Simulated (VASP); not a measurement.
CoO, 4 atoms in the cell. It takes space group P6_3mc (No. 186, hexagonal). The conventional cell has a = 3.009 Å, b = 3.009 Å, c = 5.278 Å, α = 90.00°, β = 90.00°, γ = 120.00°. Within 2.5 Å of Co (site symmetry 3m) lie 4 O at 1.85 to 1.91 Å. O (site symmetry 3m) has 4 Co at 1.85 to 1.91 Å within 2.5 Å. 

* Program: VASP 6.6.1
* Task: single point
* Functional: PBEsol
* Dispersion: D3(BJ)
* Potentials or basis: VASP PAW PBE potentials, release 64 (Co, O)
* Cutoff: 600 eV
* k mesh: 9 × 9 × 5
* Occupations: methfessel-paxton, width 0.05 eV
* Spin: collinear spin, ferromagnetic start
* Starting moments: [2.5, 2.5, 0.0, 0.0] μB
* Dipole correction: no
* Further INCAR settings: ALGO = Normal; EDIFF = 1e-06; NBANDS = 27

Potentials or basis: VASP PAW PBE potentials, release 64 (Co, O).

Launch:

```bash
$ cat potpaw_PBE.64/Co/POTCAR potpaw_PBE.64/O/POTCAR > POTCAR
$ mpirun -np 1 vasp_std > vasp.out
```

Hardware: 1 thread of Oxide Virtual Turin-like Processor, on a shared host.

Q: Estimate the wall time of this run.

A: Wall time 100 s on 1 thread of Oxide Virtual Turin-like Processor (shared host), peak memory 0.22 GiB. Counts: scf iterations 16, k points 50.
